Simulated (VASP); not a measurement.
Here is a VASP 6.6.1 calculation.

File INCAR:

```
SYSTEM = BiSb
PREC = Accurate ; ENCUT = 400
EDIFF = 1E-6 ; ISMEAR = 0
SIGMA = 0.02 ; LREAL = .False.
LASPH = .True. ; NELM = 120
ALGO = Normal ; ISIF = 2
LWAVE = .False. ; LCHARG = .True.
LDIPOL = .True. ; IDIPOL = 3
DIPOL = 0.5 0.5 0.500 ; GGA = PE
IVDW = 12 ; LELF = .True.
LVHAR = .True. ; LVACPOTAV = .True.
NBANDS = 17 ; GGA_COMPAT = .False.
NELMDL = -8
```

Contents of KPOINTS:

```
regular mesh
0
Gamma
  9 9 1
  0 0 0
```

POSCAR

```
BiSb
1.0
    4.3510000000      0.0000000000      0.0000000000
   -2.1755000000      3.7680765319      0.0000000000
    0.0000000000      0.0000000000     28.0000000000
Sb Bi
1 1
Direct
    0.3333333333      0.6666666667      0.5000000000
    0.6666666667      0.3333333333      0.5000000000
```

Potentials or basis: VASP PAW PBE potentials, release 64 (Sb, Bi_d).

Command:

```bash
$ cat potpaw_PBE.64/Sb/POTCAR potpaw_PBE.64/Bi_d/POTCAR > POTCAR
$ mpirun -np 1 vasp_std > vasp.out
```

Predict the dispersion energy per atom.

-0.221 eV.

Estimate the band gap on the k mesh.

zero (bands 10 and 11 overlap by 0.69 eV).

Caveat: spin-orbit coupling is left out, which moves the levels of the heavy elements.

Timing: the PBE+D3(BJ) single point behind this (2 atoms in its input) needed 4.2 min of wall time on one MPI rank of Intel Xeon (Emerald Rapids). The host was shared with other jobs, which can slow a run.
